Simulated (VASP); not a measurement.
# AlGa3Sb2 (P3m1) in VASP: further runs

Runs on AlGa3Sb2. Level: PBE. Tasks: single point.

Everything below comes from runs of VASP 6.6.1. Logs are shortened: lines on timing, memory, paths and dates and some standing lists are left out, and cuts for length are marked.

### 1 The cell of the first run

It takes space group P3m1 (No. 156, trigonal). Conventional cell: a = 4.287 Å, b = 4.287 Å, c = 10.814 Å, α = 90.00°, β = 90.00°, γ = 120.00°. Within 3.4 Å of Al (site symmetry 3m) lie 4 Ga at 2.55 to 2.63 Å. Within 3.5 Å of Ga (site symmetry 3m) lie 4 Sb at 2.67 to 2.69 Å. Ga (site symmetry 3m) has 3 Al at 2.63 Å and 1 Sb at 2.68 Å within 3.5 Å. Ga (site symmetry 3m) has 1 Al at 2.55 Å and 3 Sb at 2.68 Å within 3.4 Å. Sb (site symmetry 3m) has 4 Ga at 2.68 to 2.69 Å within 3.5 Å. Within 3.5 Å of Sb (site symmetry 3m) lie 4 Ga at 2.67 to 2.68 Å.

The cell was generated, and may not be a known phase.

### 2 Single point, PBE

File INCAR:

```
  PREC = Accurate
  ENCUT = 500
  EDIFF = 1E-6
  ISMEAR = 0
  SIGMA = 0.2
  LREAL = F
  LASPH = T
  NELM = 120
  ALGO = Normal
  ISIF = 2
  LWAVE = F
  LCHARG = F
  GGA = PE
  NBANDS = 35
  GGA_COMPAT = F
```

File KPOINTS:

```
Automatic mesh
0
Gamma
  5 5 2
```

File POSCAR:

```
AlGa3Sb2
1.0
    4.2872559084      0.0000000030      0.0000000000
   -2.1436279568      3.7128725277      0.0000000000
    0.0000000000      0.0000000000     10.8139884517
Al Ga Sb
1 3 2
Direct
    0.3333333333      0.6666666667      0.6693631114
    0.0000000000      0.0000000000      0.2480597717
    0.6666666667      0.3333333333      0.5882761426
    0.3333333333      0.6666666667      0.9050561873
    0.0000000000      0.0000000000      0.9992043144
    0.6666666667      0.3333333333      0.3400415027
```

Potentials or basis: VASP PAW PBE potentials, release 64 (Al, Ga_d, Sb).

Launch:

```sh
$ cat potpaw_PBE.64/Al/POTCAR potpaw_PBE.64/Ga_d/POTCAR potpaw_PBE.64/Sb/POTCAR > POTCAR
$ mpirun -np 1 vasp_std > vasp.out
```

OUTCAR:

```text
PREC = Accurate
   ENCUT = 500
   EDIFF = 1E-6
   ISMEAR = 0
   LREAL = F
   LASPH = T
   NELM = 120
   ISIF = 2
   GGA = PE

 ion  position               nearest neighbor table
   1  0.333  0.667  0.669-   4 2.55   3 2.63   3 2.63   3 2.63
   2  0.000  0.000  0.248-   6 2.67   6 2.67   6 2.67   5 2.69
   3  0.667  0.333  0.588-   1 2.63   1 2.63   1 2.63   6 2.68
   4  0.333  0.667  0.905-   1 2.55   5 2.68   5 2.68   5 2.68
   5  0.000  0.000  0.999-   4 2.68   4 2.68   4 2.68   2 2.69
   6  0.667  0.333  0.340-   2 2.67   2 2.67   2 2.67   3 2.68

  LATTYP: Found a hexagonal cell.
 ALAT       =     4.2872559084
 C/A-ratio  =     2.5223566502

  Lattice vectors:

 A1 = (   4.2872559084,   0.0000000030,   0.0000000000)
 A2 = (  -2.1436279568,   3.7128725277,   0.0000000000)
 A3 = (   0.0000000000,   0.0000000000,  10.8139884517)

Analysis of symmetry for initial positions (statically):
=====================================================================
 Subroutine PRICEL returns:
 Original cell was already a primitive cell.

 Routine SETGRP: Setting up the symmetry group for a
 hexagonal supercell.

 Subroutine GETGRP returns: Found  6 space group operations
 (whereof  6 operations were pure point group operations)
 out of a pool of 24 trial point group operations.

The static configuration has the point symmetry C_3v.

Analysis of symmetry for dynamics (positions and initial velocities):
=====================================================================
 Subroutine PRICEL returns:
 Original cell was already a primitive cell.

 Routine SETGRP: Setting up the symmetry group for a
 hexagonal supercell.

 Subroutine GETGRP returns: Found  6 space group operations
 (whereof  6 operations were pure point group operations)
 out of a pool of 24 trial point group operations.

The dynamic configuration has the point symmetry C_3v.

 Subroutine INISYM returns: Found  6 space group operations
 (whereof  6 operations are pure point group operations),
 and found     1 'primitive' translations

----------------------------------------------------------------------------------------

                                     Primitive cell
[... 82 lines left out ...]
   ENCUT  =  500.0 eV  36.75 Ry    6.06 a.u.   7.82  7.82 19.72*2*pi/ulx,y,z
   NELM   =    120;   NELMIN=  2; NELMDL= -5     # of ELM steps
   EDIFF  = 0.1E-05   stopping-criterion for ELM
   LREAL  =      F    real-space projection
   EDIFFG = 0.1E-04   stopping-criterion for IOM
   NSW    =      0    number of steps for IOM
   IBRION =     -1    ionic relax: 0-MD 1-quasi-New 2-CG
   NFREE  =      0    steps in history (QN), initial steepest desc. (CG)
   ISIF   =      2    stress and relaxation
   ISYM   =      2    0-nonsym 1-usesym 2-fastsym
   POTIM  = 0.5000    time-step for ionic-motion
   TEBEG  =    0.0;   TEEND  =   0.0 temperature during run
   PSTRESS=    0.0 pullay stress
   NELECT =      52.0000    total number of electrons
   NUPDOWN=      -1.0000    fix difference up-down
   EMIN   =  10.00;   EMAX   =-10.00  energy-range for DOS
   EFERMI =   0.00;   METHOD = LEGACY
   ISMEAR =     0;   SIGMA  =   0.20  broadening in eV -4-tet -1-fermi 0-gaus
   EFERMI_NEDOS =   21; number of points for ismear=-14 and -15
   IALGO  =     38    algorithm
   IMIX   =      4    mixing-type and parameters
     AMIX     =   0.40;   BMIX     =  1.00
     AMIX_MAG =   1.60;   BMIX_MAG =  1.00
  volume/ion in A,a.u.               =      28.69       193.61
  Fermi-wavevector in a.u.,A,eV,Ry     =   1.098460  2.075788 16.416979  1.206614
  Thomas-Fermi vector in A             =   2.234838
   LORBIT       =      0    0 simple, 1 ext, 2 COOP (PROOUT), +10 PAW based schemes
   GGA     = PE    functional components
   LHFCALC =     F    Hartree Fock is set to
   AEXX    =    0.0000 exact exchange contribution
   IVDW    =     0    specifies the selected vdW correction
   LEPSILON=     F    determine dielectric tensor
   LRPA    =     F    only Hartree local field effects (RPA)
 non-spin polarized calculation
 Gauss-broadening in eV      SIGMA  =   0.20
  energy-cutoff  :      500.00
  volume of cell :      172.14
 maximum number of plane-waves:      4408
 NGX is ok and might be reduce to    32
   NGX = 15   NGY = 15   NGZ = 39

 number of electron      52.0000003 magnetization

 Free energy of the ion-electron system (eV)
  ---------------------------------------------------
  ext. energy  EPLUGINS =         0.00000000
  ---------------------------------------------------
  free energy    TOTEN  =       -20.39047415 eV

  energy without entropy =      -20.36183134  energy(sigma->0) =      -20.37615274

 E-fermi :   3.5701     XC(G=0):  -8.8602

 val. band max:        3.3384909073   @ k =   0.4000  -0.0000   0.5000
 cond. band min:       3.6394767245   @ k =   0.2000  -0.0000   0.5000
 fundamental gap:      0.3009858171
 Fermi energy:         3.5701329422

 k-point     1 :       0.0000    0.0000    0.0000
  band No.  band energies     occupation
      1     -11.0859      2.00000
      2     -11.0634      2.00000
      3     -11.0634      2.00000
      4     -11.0257      2.00000
      5     -11.0257      2.00000
      6     -10.7756      2.00000
[... 369 lines left out ...]
     34       8.5445      0.00000
     35       9.1188      0.00000

------------------------ aborting loop because EDIFF is reached ----------------------------------------

  FORCE on cell =-STRESS in cart. coord.  units (eV):
  Direction    XX          YY          ZZ          XY          YZ          ZX
  --------------------------------------------------------------------------------------
  -------------------------------------------------------------------------------------
  Total        0.0381050      0.0381050      0.1024638     -0.0000000     -0.0000000      0.0000000
  in kB        0.3546645      0.3546645      0.9536867     -0.0000000     -0.0000000      0.0000000
  external PRESSURE =       0.5543386 kB  Pullay stress =       0.0000000 kB

 VOLUME and BASIS-vectors are now :
 -----------------------------------------------------------------------------
  energy-cutoff  :      500.00
  volume of cell :      172.14
      direct lattice vectors                 reciprocal lattice vectors
     4.287255908  0.000000003  0.000000000     0.233249431  0.134666622  0.000000000
    -2.143627957  3.712872528  0.000000000    -0.000000000  0.269333243  0.000000000
     0.000000000  0.000000000 10.813988452     0.000000000  0.000000000  0.092472819

 POSITION                                       TOTAL-FORCE (eV/Angst)
 -----------------------------------------------------------------------------------
     -0.00000      2.47525      7.23848        -0.000000     -0.000000      0.019221
      0.00000      0.00000      2.68252        -0.000000     -0.000000      0.035968
      2.14363      1.23762      6.36161         0.000000     -0.000000     -0.012719
     -0.00000      2.47525      9.78727         0.000000      0.000000      0.000135
      0.00000      0.00000     10.80538         0.000000      0.000000     -0.024783
      2.14363      1.23762      3.67720        -0.000000     -0.000000     -0.017822
 -----------------------------------------------------------------------------------
    total drift:                               -0.000000      0.000001     -0.000331

  FREE ENERGIE OF THE ION-ELECTRON SYSTEM (eV)
  ---------------------------------------------------
  free  energy   TOTEN  =       -20.3904741489 eV

  energy  without entropy=      -20.3618313365  energy(sigma->0) =      -20.37615274
```

It took 74 s on 1 thread of Intel Xeon 8481C, shared host; peak memory 0.29 GiB.

What came out:

```yaml
Free_energy: -20.3905 eV
Pressure: 0.1 GPa
Largest_force: 0.036 eV/Å
Band_gap_on_the_k_mesh: zero (bands 26 and 27 overlap by 1.80 eV)
```

Forces on the atoms (eV/Å):
```
Al   0.000  0.000  0.019
Ga   0.000  0.000  0.036
Ga   0.000  0.000 -0.013
Ga   0.000  0.000  0.000
Sb   0.000  0.000 -0.025
Sb   0.000  0.000 -0.018
```

Levels at points of the mesh, in eV from the Fermi level:
```tsv
k point	band 24	band 25	band 26	band 27	band 28	band 29
(0.00, 0.00, 0.00)	0.22	0.76	1.11	1.51	1.89	1.89
(0.00, 0.00, 0.50)	0.27	0.27	1.39	1.77	1.77	1.92
```

Caveat: spin-orbit coupling is left out, which moves the levels of the heavy elements.

### 3 Single point, PBE

This run uses another cell than the first one, of 23.58 Å³/atom.

File INCAR:

```
SYSTEM = AlGa3Sb2
  PREC = Accurate
  ENCUT = 500
  EDIFF = 1E-6
  ISMEAR = 0
  SIGMA = 0.2
  LREAL = .FALSE.
  LASPH = .TRUE.
  NELM = 120
  ALGO = Normal
  ISIF = 2
  LWAVE = .FALSE.
  LCHARG = .FALSE.
  GGA = PE
  NBANDS = 35
  GGA_COMPAT = .FALSE.
```

File KPOINTS:

```
regular mesh
0
G
  4 4 2
  0 0 0
```

File POSCAR:

```
AlGa3Sb2
1.0
    4.3117002087      0.0000000000      0.0000000000
   -2.1558501043      3.7340419142      0.0000000000
    0.0000000000      0.0000000000      8.7878714195
Al Ga Sb
1 3 2
Direct
    0.0000000000      0.0000000000      0.5827565432
    0.6666666667      0.3333333333      0.4290261155
    0.6666666667      0.3333333333      0.0866114319
    0.0000000000      0.0000000000      0.9284433646
    0.3333333333      0.6666666667      0.7306217906
    0.3333333333      0.6666666667      0.2425407742
```

Potentials or basis: VASP PAW PBE potentials, release 64 (Al, Ga_d, Sb).

Launch:

```sh
$ cat potpaw_PBE.64/Al/POTCAR potpaw_PBE.64/Ga_d/POTCAR potpaw_PBE.64/Sb/POTCAR > POTCAR
$ mpirun -np 1 vasp_std > vasp.out
```

OUTCAR:

```text
SYSTEM = AlGa3Sb2
   PREC = Accurate
   ENCUT = 500
   EDIFF = 1E-6
   ISMEAR = 0
   LREAL = .FALSE.
   LASPH = .TRUE.
   NELM = 120
   ISIF = 2
   GGA = PE

 ion  position               nearest neighbor table
   1  0.000  0.000  0.583-   5 2.81   5 2.81   5 2.81   2 2.83   2 2.83   2 2.83   4 3.04
   2  0.667  0.333  0.429-   1 2.83   1 2.83   1 2.83   6 2.98   6 2.98   6 2.98
   3  0.667  0.333  0.087-   6 2.84   6 2.84   6 2.84   4 2.85   4 2.85   4 2.85
   4  0.000  0.000  0.928-   3 2.85   3 2.85   3 2.85   5 3.04   5 3.04   5 3.04   1 3.04
   5  0.333  0.667  0.731-   1 2.81   1 2.81   1 2.81   4 3.04   4 3.04   4 3.04
   6  0.333  0.667  0.243-   3 2.84   3 2.84   3 2.84   2 2.98   2 2.98   2 2.98

  LATTYP: Found a hexagonal cell.
 ALAT       =     4.3117002087
 C/A-ratio  =     2.0381452778

  Lattice vectors:

 A1 = (   4.3117002087,   0.0000000000,   0.0000000000)
 A2 = (  -2.1558501043,   3.7340419142,   0.0000000000)
 A3 = (   0.0000000000,   0.0000000000,   8.7878714195)

Analysis of symmetry for initial positions (statically):
=====================================================================
 Subroutine PRICEL returns:
 Original cell was already a primitive cell.

 Routine SETGRP: Setting up the symmetry group for a
 hexagonal supercell.

 Subroutine GETGRP returns: Found  6 space group operations
 (whereof  6 operations were pure point group operations)
 out of a pool of 24 trial point group operations.

The static configuration has the point symmetry C_3v.

Analysis of symmetry for dynamics (positions and initial velocities):
=====================================================================
 Subroutine PRICEL returns:
 Original cell was already a primitive cell.

 Routine SETGRP: Setting up the symmetry group for a
 hexagonal supercell.

 Subroutine GETGRP returns: Found  6 space group operations
 (whereof  6 operations were pure point group operations)
 out of a pool of 24 trial point group operations.

The dynamic configuration has the point symmetry C_3v.

 Subroutine INISYM returns: Found  6 space group operations
 (whereof  6 operations are pure point group operations),
 and found     1 'primitive' translations

----------------------------------------------------------------------------------------

                                     Primitive cell

  volume of cell :     141.4853

  direct lattice vectors                    reciprocal lattice vectors
     4.311700209  0.000000000  0.000000000     0.231927071  0.133903157  0.000000000
    -2.155850104  3.734041914  0.000000000     0.000000000  0.267806314  0.000000000
     0.000000000  0.000000000  8.787871420     0.000000000  0.000000000  0.113793199

  length of vectors
     4.311700209  4.311700209  8.787871420     0.267806314  0.267806314  0.113793199

  position of ions in fractional coordinates (direct lattice)
     0.000000000  0.000000000  0.582756543
     0.666666667  0.333333333  0.429026116
     0.666666667  0.333333333  0.086611432
     0.000000000  0.000000000  0.928443365
     0.333333333  0.666666667  0.730621791
     0.333333333  0.666666667  0.242540774

  ion indices of the primitive-cell ions
   primitive index   ion index
                 1           1
                 2           2
                 3           3
                 4           4
                 5           5
                 6           6

[... 30 lines left out ...]
  0.500000 -0.000000  0.000000      3.000000
  0.250000  0.250000  0.000000      6.000000
  0.000000  0.000000  0.500000      1.000000
  0.250000 -0.000000  0.500000      6.000000
  0.500000 -0.000000  0.500000      3.000000
  0.250000  0.250000  0.500000      6.000000
   k-points           NKPTS =      8   k-points in BZ     NKDIM =      8   number of bands    NBANDS=     35
   number of dos      NEDOS =    301   number of ions     NIONS =      6
   total plane-waves  NPLWV =  65536
   dimension x,y,z NGX =    32 NGY =   32 NGZ =   64
   dimension x,y,z NGXF=    64 NGYF=   64 NGZF=  128
   ions per type =               1   3   2
   NGX,Y,Z   is equivalent  to a cutoff of  12.34, 12.34, 12.11 a.u.
   NGXF,Y,Z  is equivalent  to a cutoff of  24.68, 24.68, 24.21 a.u.
 SYSTEM =  AlGa3Sb2
   PREC   = accura    normal or accurate (medium, high low for compatibility)
   ISTART =      0    job   : 0-new  1-cont  2-samecut
   ICHARG =      2    charge: 1-file 2-atom 10-const
   ISPIN  =      1    spin polarized calculation?
   LNONCOLLINEAR =      F non collinear calculations
   LSORBIT =      F    spin-orbit coupling
   LASPH  =      T    aspherical Exc in radial PAW
   ENCUT  =  500.0 eV  36.75 Ry    6.06 a.u.   7.86  7.86 16.02*2*pi/ulx,y,z
   NELM   =    120;   NELMIN=  2; NELMDL= -5     # of ELM steps
   EDIFF  = 0.1E-05   stopping-criterion for ELM
   LREAL  =      F    real-space projection
   EDIFFG = 0.1E-04   stopping-criterion for IOM
   NSW    =      0    number of steps for IOM
   IBRION =     -1    ionic relax: 0-MD 1-quasi-New 2-CG
   NFREE  =      0    steps in history (QN), initial steepest desc. (CG)
   ISIF   =      2    stress and relaxation
   ISYM   =      2    0-nonsym 1-usesym 2-fastsym
   POTIM  = 0.5000    time-step for ionic-motion
   TEBEG  =    0.0;   TEEND  =   0.0 temperature during run
   PSTRESS=    0.0 pullay stress
   NELECT =      52.0000    total number of electrons
   NUPDOWN=      -1.0000    fix difference up-down
   EMIN   =  10.00;   EMAX   =-10.00  energy-range for DOS
   EFERMI =   0.00;   METHOD = LEGACY
   ISMEAR =     0;   SIGMA  =   0.20  broadening in eV -4-tet -1-fermi 0-gaus
   EFERMI_NEDOS =   21; number of points for ismear=-14 and -15
   IALGO  =     38    algorithm
   IMIX   =      4    mixing-type and parameters
     AMIX     =   0.40;   BMIX     =  1.00
     AMIX_MAG =   1.60;   BMIX_MAG =  1.00
  volume/ion in A,a.u.               =      23.58       159.13
  Fermi-wavevector in a.u.,A,eV,Ry     =   1.172660  2.216006 18.709801  1.375132
  Thomas-Fermi vector in A             =   2.309085
   LORBIT       =      0    0 simple, 1 ext, 2 COOP (PROOUT), +10 PAW based schemes
   GGA     = PE    functional components
   LHFCALC =     F    Hartree Fock is set to
   AEXX    =    0.0000 exact exchange contribution
   IVDW    =     0    specifies the selected vdW correction
   LEPSILON=     F    determine dielectric tensor
   LRPA    =     F    only Hartree local field effects (RPA)
 non-spin polarized calculation
 Gauss-broadening in eV      SIGMA  =   0.20
  energy-cutoff  :      500.00
  volume of cell :      141.49
 maximum number of plane-waves:      3614
 NGX is ok and might be reduce to    32
   NGX = 15   NGY = 15   NGZ = 33

 number of electron      52.0000003 magnetization

 Free energy of the ion-electron system (eV)
  ---------------------------------------------------
  ext. energy  EPLUGINS =         0.00000000
  ---------------------------------------------------
  free energy    TOTEN  =       -20.55365960 eV

  energy without entropy =      -20.51534619  energy(sigma->0) =      -20.53450289

 E-fermi :   5.5709     XC(G=0):  -9.9669

 val. band max:        5.5439508772   @ k =   0.5000  -0.0000   0.5000
 cond. band min:       5.9746480131   @ k =   0.2500  -0.0000   0.5000
 fundamental gap:      0.4306971360
 Fermi energy:         5.5708721038

 k-point     1 :       0.0000    0.0000    0.0000
  band No.  band energies     occupation
      1      -9.0933      2.00000
      2      -9.0933      2.00000
      3      -9.0283      2.00000
      4      -9.0140      2.00000
      5      -9.0140      2.00000
      6      -8.9498      2.00000
[... 293 lines left out ...]
     34      11.3310      0.00000
     35      11.5251      0.00000

------------------------ aborting loop because EDIFF is reached ----------------------------------------

  FORCE on cell =-STRESS in cart. coord.  units (eV):
  Direction    XX          YY          ZZ          XY          YZ          ZX
  --------------------------------------------------------------------------------------
  -------------------------------------------------------------------------------------
  Total       -0.1086663     -0.1086663      0.4759967     -0.0000000      0.0000000     -0.0000000
  in kB       -1.2305350     -1.2305350      5.3901774     -0.0000000      0.0000000     -0.0000000
  external PRESSURE =       0.9763691 kB  Pullay stress =       0.0000000 kB

 VOLUME and BASIS-vectors are now :
 -----------------------------------------------------------------------------
  energy-cutoff  :      500.00
  volume of cell :      141.49
      direct lattice vectors                 reciprocal lattice vectors
     4.311700209  0.000000000  0.000000000     0.231927071  0.133903157  0.000000000
    -2.155850104  3.734041914  0.000000000     0.000000000  0.267806314  0.000000000
     0.000000000  0.000000000  8.787871420     0.000000000  0.000000000  0.113793199

 POSITION                                       TOTAL-FORCE (eV/Angst)
 -----------------------------------------------------------------------------------
      0.00000      0.00000      5.12119        -0.000000      0.000000     -0.034848
      2.15585      1.24468      3.77023        -0.000000      0.000000      0.005393
      2.15585      1.24468      0.76113         0.000000     -0.000000     -0.021521
      0.00000      0.00000      8.15904        -0.000000      0.000000     -0.005286
     -0.00000      2.48936      6.42061        -0.000000      0.000000      0.029427
     -0.00000      2.48936      2.13142        -0.000000      0.000000      0.026836
 -----------------------------------------------------------------------------------
    total drift:                                0.000003     -0.000002      0.000536

  FREE ENERGIE OF THE ION-ELECTRON SYSTEM (eV)
  ---------------------------------------------------
  free  energy   TOTEN  =       -20.5536595992 eV

  energy  without entropy=      -20.5153461883  energy(sigma->0) =      -20.53450289
```

Wall time 36 s (1 thread of Intel Xeon 8481C, shared host); peak memory 0.25 GiB.

Results:

```
Free energy            : -20.5537 eV
Pressure               : 0.1 GPa
Largest force          : 0.035 eV/Å
Band gap on the k mesh : zero (bands 26 and 27 overlap by 2.31 eV)
```

Forces in eV/Å, atoms in the order of the input:
```
Al   0.000  0.000 -0.035
Ga   0.000  0.000  0.005
Ga   0.000  0.000 -0.022
Ga   0.000  0.000 -0.005
Sb   0.000  0.000  0.029
Sb   0.000  0.000  0.027
```

Caveat: the k points lie up to 0.42 Å⁻¹ apart, too coarse for converged energies and pressures of a metal; spin-orbit coupling is left out, which moves the levels of the heavy elements.

(Continued in part 2 of 2.)

The gap in the log of VASP goes by the Fermi energy; the results here count the filled bands.